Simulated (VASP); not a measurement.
ZnPtCl6: single point with HSE06

ZnPtCl6:

```
Cl Zn Pt
1.0
     6.21150    0.00000    0.00000
    -3.10575    5.37932    0.00000
    -3.10575    1.79311    5.91577
Cl Zn Pt
6 1 1
Direct
  0.24800 0.08500 0.78700
  0.91500 0.37600 0.78700
  0.62400 0.75200 0.78700
  0.75200 0.91500 0.21300
  0.08500 0.62400 0.21300
  0.37600 0.24800 0.21300
  0.50000 0.50000 0.50000
  0.00000 0.00000 0.00000
```

```
Program             : VASP 6.6.1
Task                : single point
Functional          : HSE06
Potentials or basis : VASP PAW PBE potentials, release 64 (Cl, Zn, Pt)
Cutoff              : 400 eV
k mesh              : 2 × 2 × 2
Occupations         : fermi-dirac, width 0.1 eV
Spin                : no spin polarisation
```

```json
{"Pressure": "-2.4 GPa", "Largest force": "0.798 eV/Å", "Band gap on the k mesh": "2.41 eV"}
```

Forces in eV/Å, atoms in the order of the input:
```
Cl   0.279  0.179 -0.726
Cl  -0.295  0.152 -0.726
Cl   0.016 -0.331 -0.726
Cl  -0.279 -0.179  0.726
Cl   0.295 -0.152  0.726
Cl  -0.016  0.331  0.726
Zn   0.000  0.000  0.000
Pt   0.000  0.000  0.000
```

Stress tensor (GPa, compression positive):
```
-1.93  0.00  0.00
 0.00 -1.93  0.00
 0.00  0.00 -3.19
```

Levels at points of the mesh, in eV from the valence-band top:
| k point | band 29 | band 30 | band 31 | band 32 | band 33 | band 34 | band 35 | band 36 |
| --- | --- | --- | --- | --- | --- | --- | --- | --- |
| (0.00, 0.00, 0.00) | -0.46 | -0.46 | -0.28 | -0.28 | 3.56 | 3.56 | 3.74 | 8.28 |
| (0.50, 0.00, 0.00) | -0.67 | -0.56 | -0.36 | -0.02 | 3.09 | 3.32 | 4.21 | 7.39 |
| (0.50, 0.50, 0.00) | -0.61 | -0.50 | -0.32 | 0.00 | 2.41 | 3.49 | 5.61 | 8.19 |
| (0.00, 0.00, 0.50) | -0.47 | -0.47 | -0.32 | -0.32 | 3.18 | 3.18 | 4.47 | 7.82 |

Wall time 9.9 min on 1 thread of AMD EPYC 7R13 Processor (Zen 3), on a shared host, peak memory 0.41 GiB.

Caveat: the k points lie up to 0.61 Å⁻¹ apart; the PAW data sets were made with another functional, which shifts forces and pressure a little; spin-orbit coupling is left out, which moves the levels of the heavy elements. A k mesh can miss the band edges.
